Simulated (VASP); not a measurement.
Input of a VASP 6.6.1 run:

The input INCAR:

```
  ALGO = Normal
  EDIFF = 1E-6
  ENCUT = 520
  GGA = PS
  ISIF = 2
  ISMEAR = 1
  LASPH = T
  LCHARG = F
  LREAL = F
  LWAVE = F
  NBANDS = 16
  NELM = 100
  PREC = Accurate
  SIGMA = 0.01
```

Contents of KPOINTS:

```
k-points
0
Gamma
  5 5 4
```

Contents of POSCAR:

```
Te
1.0
    3.8202894285     -2.1482026000      0.0000000000
    3.8202894285      2.1482026000      0.0000000000
   -0.0942908673      0.0000000000      5.9760906531
Te
3
Direct
   -0.0009010000      0.0019210000      0.0052340000
    0.3110890000      0.3045200000      0.3383540000
    0.6963100000      0.6803800000      0.6625110000
```

Potentials or basis: VASP PAW PBE potentials, release 64 (Te).

Launch:

```sh
$ cat potpaw_PBE.64/Te/POTCAR > POTCAR
$ mpirun -np 1 vasp_std > vasp.out
```

**Question.** What does it give for the pressure?

**Answer.** -1.8 GPa.

**Question.** Estimate the band gap on the k mesh.

**Answer.** Zero (bands 9 and 10 overlap by 0.21 eV).

**Question.** Predict the largest force.

**Answer.** 0.083 eV/Å.

Stress tensor (GPa, compression positive):
```
-1.77 -0.11 -0.04
-0.11 -1.61  0.31
-0.04  0.31 -2.11
```

Caveat: the PAW data sets were made with another functional, which shifts forces and pressure a little; spin-orbit coupling is left out, which moves the levels of the heavy elements.

Time and hardware: the PBEsol single point behind this (3 atoms in its input) took 26 s of wall time on one MPI rank of Intel Xeon 6975P-C (Granite Rapids). The host was shared, so the time is rough.
